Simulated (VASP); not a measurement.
Runs of VASP 6.6.1 on SnSeS. The structure is that of space group P3m1 (No. 156), or close to it. The cells are those of the table. 

| cell | gap on the mesh (eV) | pressure (GPa) | largest force (eV/Å) |
| --- | --- | --- | --- |
| a = 3.760, b = 3.760, c = 6.364 Å, angles 90.0, 90.0, 120.0°, 3 atoms | (a) | -2.2 | 0.08 |
| a = 3.848, b = 3.848, c = 6.078 Å, angles 90.0, 90.0, 120.0°, 3 atoms | 0.77 | -2.5 | 0.30 |
| a = 3.719, b = 3.719, c = 6.505 Å, angles 90.0, 90.0, 120.0°, 3 atoms | 0.67 | -2.0 | 0.29 |
| a = 3.895, b = 3.895, c = 5.932 Å, angles 90.0, 90.0, 120.0°, 3 atoms | 0.44 | (b) | 0.45 |

Alike in all rows: task single point; level LDA; potentials or basis VASP PAW LDA potentials, release 64 (Sn_d, Se, S); no spin polarisation; k mesh 6 × 6 × 3; cutoff (eV) 500; smearing gaussian 0.02 eV.

Task: Fill in the values left out.

Result: (a) 0.85; (b) -2.7.

Caveats: spin-orbit coupling is left out, which moves the levels of the heavy elements; semilocal functionals underestimate gaps, and a narrow one can read as zero (at least some runs); the stress differs along the axes, from -5 to 1 GPa (at least some runs).

A k mesh can miss the band edges, and the runs leave out spin-orbit coupling on Se, Sn.

Run times: 4 timed runs behind this (LDA single point; inputs of 3 atoms) took 18 to 22 s of wall time each, on one MPI rank of Intel Xeon (Emerald Rapids) or Intel Xeon 8481C. Launch command: `mpirun -np 1 vasp_std > vasp.out`. The hosts were shared with other jobs.
